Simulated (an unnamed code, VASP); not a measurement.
# One calculation of SnS2, two programs

```
S Sn
1.0
     3.67187    0.00000    0.00000
    -1.83593    3.17993    0.00000
     0.00000    0.00000   43.53276
S Sn
4 2
Direct
  0.66667 0.33333 0.39442
  0.33333 0.66667 0.46158
  0.66667 0.33333 0.53842
  0.33333 0.66667 0.60558
  0.00000 0.00000 0.42800
  0.00000 0.00000 0.57200
```

Alike in both runs: functional r2SCAN; k mesh 9 × 9 × 1; occupations gaussian, width 0.02 eV; no spin polarisation.

The unnamed code relaxed the structure, and its values are those at the end. VASP's run is a single point on that final structure, the one shown.

|  | VASP | unnamed code |
| --- | --- | --- |
| version | VASP 6.6.1 | unnamed code |
| potentials or method | VASP PAW PBE potentials, release 64 (S, Sn_d) | scalar-relativistic, plane waves, PAW |
| plane-wave cutoff (eV) | 440 | 500 |
| valence electrons in the cell | 52 | 52 |

```tsv
	VASP	unnamed code	unnamed code less VASP
gap on the k mesh at the Fermi level (eV)	2.00	2.00	-0.003
least direct gap on the mesh (eV)	2.20	2.20	-0.003
```

VASP's potentials were made for PBE, not for r2SCAN.

Run times:

- unnamed code: 203 s of wall time on 2 threads of an Intel Xeon Platinum 8259CL (Skylake/Cascade Lake), started by `dft run input.yaml --threads 2 --pin off --max-ram 5120MiB --backend cpu --events-out ev --progress --plain --runs-dir out`.

Each time is that of a single run on a shared host, so it is rough. The unnamed code's time covers its whole relaxation, of 9 steps. The unnamed code was a development build.
